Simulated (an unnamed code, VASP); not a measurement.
BeV: VASP beside the unnamed code

```xyz
2
Lattice="0.0000 2.2660 2.2660 2.2660 0.0000 2.2660 2.2660 2.2660 0.0000" Properties=species:S:1:pos:R:3 pbc="T T T"
Be    0.0000    0.0000    0.0000
V     2.2660    2.2660    2.2660
```

Alike in both runs: functional PBE; k mesh 6 × 6 × 6; occupations gaussian, width 0.1 eV; no spin polarisation.

The unnamed code relaxed the structure, and its values are those at the end. VASP's run is a single point on that final structure, the one shown.

|  | VASP | unnamed code |
| --- | --- | --- |
| version | VASP 6.6.1 | unnamed code |
| potentials or method | VASP PAW PBE potentials, release 64 (Be, V_sv) | scalar-relativistic, plane waves, PAW |
| plane-wave cutoff (eV) | 520 | 420 |
| valence electrons in the cell | 15 | 15 |

VASP gave:

* gap on the k mesh at the Fermi level (eV): none
* pressure (GPa): 0.3

Task: Estimate the unnamed code's values.

Result: gap on the k mesh at the Fermi level (eV): none; pressure (GPa): 0.1.

A gap of «none» marks a metal or a gap that the smearing closes. The functional is the same, so the differences come from potentials, cutoffs and numerics.

The k mesh is coarse, so the values compare programs but aren't converged.

Cost of the runs:

|  | VASP | unnamed code |
| --- | --- | --- |
| wall time | not given | 2.8 s |
| run on | 1 core | 1 thread |
| processor | Intel Xeon 8259CL | Arm Neoverse V2 |
| launch command | `mpirun -np 1 vasp_std > vasp.out` | `dft run input.yaml --threads 1 --pin off --max-ram 2560MiB --backend cpu --events-out ev --progress --plain --runs-dir out` |

Each run was timed once on a host shared with other jobs, which can slow it. The unnamed code's time covers its whole relaxation, of 5 steps. The unnamed code was a development build. These times show the scale of the cost.
